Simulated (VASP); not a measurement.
Set up this calculation in VASP 6.6.1, as the native input.

- Task: single point
- Functional: PBE
- Potentials or basis: VASP PAW PBE potentials, release 64 (Ni, Si)
- Cutoff: 520 eV
- k mesh: 8 × 8 × 8
- Occupations: gaussian, width 0.2727 eV
- Spin: no spin polarisation
- Dipole correction: no
- Further INCAR settings: ALGO = Normal; EDIFF = 1e-06; NBANDS = 27

The structure of Si2Ni lies in POSCAR:

```
Si2Ni
1.0
    0.0000000000      4.4662120000      0.0000000000
    0.0000000000     -2.2331060000      4.1208820000
    3.8829670000      2.2331060000      0.0000000000
Ni Si
2 4
Direct
    0.0000000000      0.0000000000      0.0000000000
    0.2500000000      0.5000000000      0.5000000000
    0.6700000000      0.0000000000      0.6600000000
    0.3300000000      0.0000000000      0.3400000000
    0.5800000000      0.5000000000      0.8400000000
    0.9200000000      0.5000000000      0.1600000000
```

One way to write it, as run:

INCAR

```
SYSTEM = Si2Ni
  PREC = Accurate
  ENCUT = 520
  EDIFF = 1E-6
  ISMEAR = 0
  SIGMA = 0.2727
  LREAL = .FALSE.
  LASPH = .TRUE.
  NELM = 100
  ALGO = Normal
  ISIF = 2
  LWAVE = .FALSE.
  LCHARG = .FALSE.
  GGA = PE
  NBANDS = 27
```

KPOINTS

```
regular mesh
0
G
  8 8 8
  0 0 0
```

Potentials or basis: VASP PAW PBE potentials, release 64 (Ni, Si).

Launch:

```console
$ cat potpaw_PBE.64/Ni/POTCAR potpaw_PBE.64/Si/POTCAR > POTCAR
$ mpirun -np 1 vasp_std > vasp.out
```

It gave:

- Pressure: 9.7 GPa
- Largest force: 0.204 eV/Å
- Band gap on the k mesh: zero (bands 18 and 19 overlap by 1.74 eV)

Caveat: the stress differs along the axes, from 5 to 17 GPa; so wide a smearing shifts energies and pressures.

It took 2.7 min on 1 thread of Intel(R) Xeon(R) Platinum 8259CL CPU @ 2.50GHz (Skylake/Cascade Lake) (shared host), peak memory 0.3 GiB.
